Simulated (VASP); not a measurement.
# CoSi2 in VASP: a series of runs

The runs below take CoSi2 through single point, with PBEsol.

All numbers are computed with VASP 6.6.1; they aren't measurements. Logs are shortened: lines on timing, memory, paths and dates and some standing lists are left out, and cuts for length are marked.

## (1) The cell of the first run

The structure is trigonal, space group R-3m (No. 166). Conventional cell: a = 3.833 Å, b = 3.833 Å, c = 8.981 Å, α = 90.00°, β = 90.00°, γ = 120.00°. Within 3.0 Å of Co (site symmetry -3m) lie 8 Si at 2.25 to 2.34 Å. Si (site symmetry 3m) has 4 Co at 2.25 to 2.34 Å and 6 Si at 2.67 Å within 3.0 Å.

## (2) Single point, PBEsol

INCAR reads:

```
PREC = Accurate ; ENCUT = 520
EDIFF = 1E-6 ; ISMEAR = 0
SIGMA = 0.1 ; LREAL = F
LASPH = T ; NELM = 80
ALGO = Normal ; ISIF = 2
LWAVE = F ; LCHARG = F
GGA = PS ; NBANDS = 16
ISYM = 0
```

KPOINTS reads:

```
regular mesh
0
Gamma
  9 9 12
```

POSCAR reads:

```
CoSi2
1.0
    3.8330589177      0.0000000000      0.0000000000
   -1.9165294588      3.3195263969      0.0000000000
    1.9165294588      1.1065087990      2.9938213399
Co Si
1 2
Direct
    0.0000000000      0.0000000000      0.0000000000
    0.5000000000      0.7500000000      0.7500000000
    0.5000000000      0.2500000000      0.2500000000
```

Potentials or basis: VASP PAW PBE potentials, release 64 (Co, Si).

Run with:

```console
$ cat potpaw_PBE.64/Co/POTCAR potpaw_PBE.64/Si/POTCAR > POTCAR
$ mpirun -np 1 vasp_std > vasp.out
```

OUTCAR:

```text
PREC = Accurate
   ENCUT = 520
   EDIFF = 1E-6
   ISMEAR = 0
   LREAL = F
   LASPH = T
   NELM = 80
   ISIF = 2
   GGA = PS
   ISYM = 0

 ion  position               nearest neighbor table
   1  0.000  0.000  0.000-   3 2.25   2 2.25   2 2.34   3 2.34   3 2.34   2 2.34   3 2.34   2 2.34

   2  0.500  0.750  0.750-   1 2.25   1 2.34   1 2.34   1 2.34   3 2.67   3 2.67   3 2.67   3 2.67
                             3 2.67   3 2.67
   3  0.500  0.250  0.250-   1 2.25   1 2.34   1 2.34   1 2.34   2 2.67   2 2.67   2 2.67   2 2.67
                             2 2.67   2 2.67

IMPORTANT INFORMATION: All symmetrisations will be switched off!
NOSYMM: (Re-)initialisation of all symmetry stuff for point group C_1.

----------------------------------------------------------------------------------------

                                     Primitive cell

  volume of cell :      38.0932

  direct lattice vectors                    reciprocal lattice vectors
     3.833058918  0.000000000  0.000000000     0.260888241  0.150623896 -0.222680845
    -1.916529459  3.319526397  0.000000000     0.000000000  0.301247793 -0.111340423
     1.916529459  1.106508799  2.993821340     0.000000000  0.000000000  0.334021268

  length of vectors
     3.833058918  3.833058918  3.722957575     0.374615792  0.321164946  0.334021268

  position of ions in fractional coordinates (direct lattice)
     0.000000000  0.000000000  0.000000000
     0.500000000  0.750000000  0.750000000
     0.500000000  0.250000000  0.250000000

  ion indices of the primitive-cell ions
   primitive index   ion index
                 1           1
                 2           2
                 3           3

----------------------------------------------------------------------------------------

 KPOINTS: regular mesh

Automatic generation of k-mesh.
 Grid dimensions read from file:
 generate k-points for:    9    9   12

 Generating k-lattice:

  Cartesian coordinates                     Fractional coordinates (reciprocal lattice)
     0.028987582  0.016735988 -0.024742316     0.111111111  0.000000000 -0.000000000
     0.000000000  0.033471977 -0.012371158     0.000000000  0.111111111  0.000000000
     0.000000000  0.000000000  0.027835106     0.000000000  0.000000000  0.083333333

  Length of vectors
     0.041623977  0.035684994  0.027835106

  Shift w.r.t. Gamma in fractional coordinates (k-lattice)
     0.000000000  0.000000000  0.000000000

 -----------------------------------------------------------------------------
|                                                                             |
|           W    W    AA    RRRRR   N    N  II  N    N   GGGG   !!!           |
|           W    W   A  A   R    R  NN   N  II  NN   N  G    G  !!!           |
|           W    W  A    A  R    R  N N  N  II  N N  N  G       !!!           |
|           W WW W  AAAAAA  RRRRR   N  N N  II  N  N N  G  GGG   !            |
|           WW  WW  A    A  R   R   N   NN  II  N   NN  G    G                |
|           W    W  A    A  R    R  N    N  II  N    N   GGGG   !!!           |
|                                                                             |
|     Your reciprocal lattice and k-lattice belong to different lattice       |
|     classes:                                                                |
|                                                                             |
|        The reciprocal lattice is rhombohedral (trigonal),                   |
|        whereas your k-lattice is base-centered monoclinic.                  |
|                                                                             |
|     Results are often still useful ...                                      |
|                                                                             |
 -----------------------------------------------------------------------------

 WARNING: IBZKPT: internal override: KBLOWUP is changed to .FALSE.
      ... skipping the blow-up phase ...

 Subroutine IBZKPT returns following result:
 ===========================================

 Found    487 irreducible k-points:

 Following reciprocal coordinates:
            Coordinates               Weight
  0.000000  0.000000  0.000000      1.000000
  0.111111  0.000000  0.000000      2.000000
  0.222222  0.000000 -0.000000      2.000000
  0.333333  0.000000  0.000000      2.000000
  0.444444  0.000000 -0.000000      2.000000
  0.000000  0.111111  0.000000      2.000000
[... 16 lines left out ...]
 -0.111111  0.222222  0.000000      2.000000
  0.000000  0.333333 -0.000000      2.000000
 [... further k-points ...]
   k-points           NKPTS =    487   k-points in BZ     NKDIM =    487   number of bands    NBANDS=     16
   number of dos      NEDOS =    301   number of ions     NIONS =      3
   total plane-waves  NPLWV =  25200
   dimension x,y,z NGX =    30 NGY =   30 NGZ =   28
   dimension x,y,z NGXF=    60 NGYF=   60 NGZF=   56
   ions per type =               1   2
   NGX,Y,Z   is equivalent  to a cutoff of  13.01, 13.01, 12.50 a.u.
   NGXF,Y,Z  is equivalent  to a cutoff of  26.02, 26.02, 25.01 a.u.
 SYSTEM =  unknown system
   PREC   = accura    normal or accurate (medium, high low for compatibility)
   ISTART =      0    job   : 0-new  1-cont  2-samecut
   ICHARG =      2    charge: 1-file 2-atom 10-const
   ISPIN  =      1    spin polarized calculation?
   LNONCOLLINEAR =      F non collinear calculations
   LSORBIT =      F    spin-orbit coupling
   LASPH  =      T    aspherical Exc in radial PAW
   ENCUT  =  520.0 eV  38.22 Ry    6.18 a.u.   7.13  7.13  6.92*2*pi/ulx,y,z
   NELM   =     80;   NELMIN=  2; NELMDL= -5     # of ELM steps
   EDIFF  = 0.1E-05   stopping-criterion for ELM
   LREAL  =      F    real-space projection
   EDIFFG = 0.1E-04   stopping-criterion for IOM
   NSW    =      0    number of steps for IOM
   IBRION =     -1    ionic relax: 0-MD 1-quasi-New 2-CG
   NFREE  =      0    steps in history (QN), initial steepest desc. (CG)
   ISIF   =      2    stress and relaxation
   ISYM   =      0    0-nonsym 1-usesym 2-fastsym
   POTIM  = 0.5000    time-step for ionic-motion
   TEBEG  =    0.0;   TEEND  =   0.0 temperature during run
   PSTRESS=    0.0 pullay stress
   NELECT =      17.0000    total number of electrons
   NUPDOWN=      -1.0000    fix difference up-down
   EMIN   =  10.00;   EMAX   =-10.00  energy-range for DOS
   EFERMI =   0.00;   METHOD = LEGACY
   ISMEAR =     0;   SIGMA  =   0.10  broadening in eV -4-tet -1-fermi 0-gaus
   EFERMI_NEDOS =   21; number of points for ismear=-14 and -15
   IALGO  =     38    algorithm
   IMIX   =      4    mixing-type and parameters
     AMIX     =   0.40;   BMIX     =  1.00
     AMIX_MAG =   1.60;   BMIX_MAG =  1.00
  volume/ion in A,a.u.               =      12.70        85.69
  Fermi-wavevector in a.u.,A,eV,Ry     =   1.251052  2.364145 21.294896  1.565131
  Thomas-Fermi vector in A             =   2.385017
   LORBIT       =      0    0 simple, 1 ext, 2 COOP (PROOUT), +10 PAW based schemes
   GGA     = PS    functional components
   LHFCALC =     F    Hartree Fock is set to
   AEXX    =    0.0000 exact exchange contribution
   IVDW    =     0    specifies the selected vdW correction
   LEPSILON=     F    determine dielectric tensor
   LRPA    =     F    only Hartree local field effects (RPA)
 non-spin polarized calculation
 Gauss-broadening in eV      SIGMA  =   0.10
  energy-cutoff  :      520.00
  volume of cell :       38.09
 maximum number of plane-waves:      1044
 NGX is ok and might be reduce to    30
   NGX = 15   NGY = 15   NGZ = 13

 number of electron      16.9999999 magnetization

 Free energy of the ion-electron system (eV)
  ---------------------------------------------------
  ext. energy  EPLUGINS =         0.00000000
  ---------------------------------------------------
  free energy    TOTEN  =       -20.92778752 eV

  energy without entropy =      -20.92207829  energy(sigma->0) =      -20.92493291

 E-fermi :  10.0851     XC(G=0): -11.8936

 val. band max:       10.0754650541   @ k =   0.0000   0.2222   0.1667
 cond. band min:      10.0998951109   @ k =   0.1111   0.2222   0.0833
 fundamental gap:      0.0244300568
 Fermi energy:        10.0851242544

 k-point     1 :       0.0000    0.0000    0.0000
  band No.  band energies     occupation
      1      -3.0733      2.00000
      2       5.9327      2.00000
      3       5.9341      2.00000
      4       6.0906      2.00000
      5       8.1801      2.00000
      6       8.1820      2.00000
[... 8 lines left out ...]
     15      15.8770      0.00000
     16      15.8775      0.00000

 k-point     2 :       0.1111    0.0000    0.0000
  band No.  band energies     occupation
      1      -2.8215      2.00000
      2       5.5659      2.00000
      3       5.9373      2.00000
      4       6.0694      2.00000
      5       7.9401      2.00000
      6       8.2432      2.00000
[... 8 lines left out ...]
     15      16.1541      0.00000
     16      16.2278      0.00000

 k-point     3 :       0.2222    0.0000   -0.0000
  band No.  band energies     occupation
      1      -2.0752      2.00000
      2       4.7734      2.00000
      3       5.9685      2.00000
      4       6.1511      2.00000
      5       7.0932      2.00000
      6       8.4077      2.00000
[... 8 lines left out ...]
     15      18.2653      0.00000
     16      18.5527      0.00000

 k-point     4 :       0.3333    0.0000    0.0000
  band No.  band energies     occupation
      1      -0.8711      2.00000
      2       4.0831      2.00000
      3       5.3739      2.00000
      4       6.0619      2.00000
      5       6.3552      2.00000
      6       8.6006      2.00000
[... 8 lines left out ...]
     15      18.6808      0.00000
     16      21.3734      0.00000

 k-point     5 :       0.4444    0.0000   -0.0000
  band No.  band energies     occupation
      1       0.6229      2.00000
      2       3.3544      2.00000
      3       3.7136      2.00000
      4       6.1829      2.00000
      5       6.6242      2.00000
      6       8.1666      2.00000
[... 8 lines left out ...]
     15      20.5218      0.00000
     16      22.6234      0.00000

 k-point     6 :       0.0000    0.1111    0.0000
  band No.  band energies     occupation
      1      -2.8884      2.00000
      2       5.4933      2.00000
      3       5.9959      2.00000
      4       6.1403      2.00000
      5       8.1283      2.00000
      6       8.1342      2.00000
[... 8 lines left out ...]
     15      15.5598      0.00000
     16      15.6095      0.00000
[... 267 lines left out ...]
 k-point    21 :      -0.3333    0.2222    0.0000
  band No.  band energies     occupation
      1      -1.6068      2.00000
      2       3.4170      2.00000
      3       6.2199      2.00000
      4       6.3574      2.00000
      5       7.5077      2.00000
      6       8.3496      2.00000
[... 8 lines left out ...]
     15      18.6774      0.00000
     16      19.7612      0.00000

 k-point    22 :      -0.2222    0.2222    0.0000
  band No.  band energies     occupation
      1      -2.3399      2.00000
      2       4.3464      2.00000
      3       6.1544      2.00000
      4       6.3012      2.00000
      5       8.0469      2.00000
      6       8.0672      2.00000
[... 8 lines left out ...]
     15      16.6361      0.00000
     16      17.3734      0.00000

 k-point    23 :      -0.1111    0.2222    0.0000
  band No.  band energies     occupation
      1      -2.5875      2.00000
      2       4.9707      2.00000
      3       5.8962      2.00000
      4       6.2869      2.00000
      5       7.9315      2.00000
      6       8.2047      2.00000
[... 8 lines left out ...]
     15      16.3241      0.00000
     16      16.9656      0.00000

 k-point    24 :       0.0000    0.3333   -0.0000
  band No.  band energies     occupation
      1      -1.4487      2.00000
      2       2.8420      2.00000
      3       6.3179      2.00000
      4       6.4675      2.00000
      5       8.1080      2.00000
      6       8.1347      2.00000
[... 8 lines left out ...]
     15      18.1483      0.00000
     16      19.2105      0.00000

 [... further k-points ...]

------------------------ aborting loop because EDIFF is reached ----------------------------------------

  FORCE on cell =-STRESS in cart. coord.  units (eV):
  Direction    XX          YY          ZZ          XY          YZ          ZX
  --------------------------------------------------------------------------------------
  -------------------------------------------------------------------------------------
  Total       -1.7765945     -1.7808359      1.7286686      0.0036646     -0.0069942     -0.0121137
  in kB      -74.7224998    -74.9008901     72.7067667      0.1541328     -0.2941709     -0.5094959
  external PRESSURE =     -25.6388744 kB  Pullay stress =       0.0000000 kB

 VOLUME and BASIS-vectors are now :
 -----------------------------------------------------------------------------
  energy-cutoff  :      520.00
  volume of cell :       38.09
      direct lattice vectors                 reciprocal lattice vectors
     3.833058918  0.000000000  0.000000000     0.260888241  0.150623896 -0.222680845
    -1.916529459  3.319526397  0.000000000     0.000000000  0.301247793 -0.111340423
     1.916529459  1.106508799  2.993821340     0.000000000  0.000000000  0.334021268

 POSITION                                       TOTAL-FORCE (eV/Angst)
 -----------------------------------------------------------------------------------
      0.00000      0.00000      0.00000        -0.000000     -0.000000      0.000001
      1.91653      3.31953      2.24537        -0.011600     -0.006696      0.462144
      1.91653      1.10651      0.74846         0.011600      0.006696     -0.462144
 -----------------------------------------------------------------------------------
    total drift:                               -0.000000     -0.000000      0.000001

  FREE ENERGIE OF THE ION-ELECTRON SYSTEM (eV)
  ---------------------------------------------------
  free  energy   TOTEN  =       -20.9277875245 eV

  energy  without entropy=      -20.9220782893  energy(sigma->0) =      -20.92493291
```

Wall time 7.4 min (1 thread of Intel Xeon 8259CL, shared host); peak memory 0.4 GiB.

What came out:

| Item | Value |
| --- | --- |
| Free energy | -20.9278 eV |
| Pressure | -2.6 GPa |
| Largest force | 0.462 eV/Å |
| Band gap on the k mesh | zero (an odd number of electrons rules out a gap without spin polarisation) |

Forces in eV/Å, atoms in the order of the input:
```
Co   0.000  0.000  0.000
Si  -0.012 -0.007  0.462
Si   0.012  0.007 -0.462
```

Caveat: the stress differs along the axes, from -7 to 7 GPa; the PAW data sets were made with another functional, which shifts forces and pressure a little; the run has no spin polarisation.

## (3) Single point, PBEsol

This run uses another cell than the first one, of 12.82 Å³/atom.

INCAR reads:

```
SYSTEM = CoSi2
  PREC = Accurate
  ENCUT = 520
  EDIFF = 1E-6
  ISMEAR = 0
  SIGMA = 0.1
  LREAL = .False.
  LASPH = .True.
  NELM = 80
  ALGO = Normal
  ISIF = 2
  LWAVE = .False.
  LCHARG = .False.
  GGA = PS
  NBANDS = 16
  ISYM = 0
```

KPOINTS reads:

```
Automatic mesh
0
Gamma
  9 9 12
  0 0 0
```

POSCAR reads:

```
CoSi2
1.0
    3.8330525705     -0.0000036646     -0.0069755540
   -1.9165294588      3.3195263969      0.0000000000
    1.9110769514      1.1033607924      3.0191771114
Co Si
1 2
Direct
    0.0000000000      0.0000000000      0.0000000000
    0.4925864892      0.7462932446      0.7590884460
    0.5074135108      0.2537067554      0.2409115540
```

Potentials or basis: VASP PAW PBE potentials, release 64 (Co, Si).

Run with:

```console
$ cat potpaw_PBE.64/Co/POTCAR potpaw_PBE.64/Si/POTCAR > POTCAR
$ mpirun -np 1 vasp_std > vasp.out
```

It took 8 min on 1 thread of Intel Xeon 8259CL, shared host; peak memory 0.4 GiB.

Results (log left out):

```yaml
Free_energy: -20.9485 eV
Pressure: -4.7 GPa
Largest_force: 0.006 eV/Å
Band_gap_on_the_k_mesh: zero (an odd number of electrons rules out a gap without spin polarisation)
```

Forces on the atoms (eV/Å):
```
Co   0.000  0.000  0.000
Si   0.005  0.003  0.001
Si  -0.005 -0.003 -0.001
```

Stress tensor (GPa, compression positive):
```
-7.05 -0.05  0.01
-0.05 -6.99  0.01
 0.01  0.01  0.00
```

Levels at points of the mesh, in eV from the Fermi level:
| k point | band 6 | band 7 | band 8 | band 9 | band 10 | band 11 | band 12 | band 13 |
| --- | --- | --- | --- | --- | --- | --- | --- | --- |
| (0.00, 0.00, 0.00) | -1.86 | 0.73 | 3.21 | 3.24 | 3.32 | 3.35 | 3.63 | 3.99 |
| (0.00, 0.00, 0.50) | -1.56 | -1.55 | -0.59 | -0.55 | 2.26 | 3.20 | 3.24 | 4.20 |

Caveat: the stress differs along the axes, from -7 to -0 GPa; the PAW data sets were made with another functional, which shifts forces and pressure a little; the run has no spin polarisation. Spin polarisation is off, so any magnetic state and its effect on volume and gap are missing.

The gap in the log of VASP goes by the Fermi energy; the results here count the filled bands.